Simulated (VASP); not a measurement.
CsGeI3, 5 atoms in the cell. The structure is trigonal, space group R3m (No. 160). The conventional cell has a = 8.358 Å, b = 8.358 Å, c = 10.610 Å, α = 90.00°, β = 90.00°, γ = 120.00°. Cs (site symmetry 3m) has 12 I at 4.18 to 4.31 Å and 8 Ge at 4.99 to 5.62 Å within 5.7 Å. Ge (site symmetry 3m) has 6 I at 2.75 to 3.26 Å within 3.6 Å. Within 3.6 Å of I (site symmetry m) lie 2 Ge at 2.75 to 3.26 Å. 

```yaml
Program: VASP 6.6.1
Task: single point
Functional: r2SCAN
Potentials_or_basis: VASP PAW PBE potentials, release 64 (Cs_sv, Ge_d, I)
Cutoff: 550 eV
k_mesh: 3 × 3 × 3
Occupations: gaussian, width 0.1 eV
Spin: no spin polarisation
Dipole_correction: no
Further_INCAR_settings: ALGO = Normal; EDIFF = 1e-06; NBANDS = 30
```

Potentials or basis: VASP PAW PBE potentials, release 64 (Cs_sv, Ge_d, I).

Launch:

```sh
$ cat potpaw_PBE.64/Cs_sv/POTCAR potpaw_PBE.64/Ge_d/POTCAR potpaw_PBE.64/I/POTCAR > POTCAR
$ cp INCAR.step1 INCAR
$ mpirun -np 1 vasp_std > vasp.out
$ cp INCAR.step2 INCAR
$ mpirun -np 1 vasp_std > vasp.out
```

Hardware: 1 thread of Intel(R) Xeon(R) Processor (Emerald Rapids), with other jobs on the host.

Problem. Estimate the wall time of this run.

Solution. It took 2.4 min on 1 thread of Intel(R) Xeon(R) Processor (Emerald Rapids), on a shared host, peak memory 0.39 GiB. Counts: k points 6.
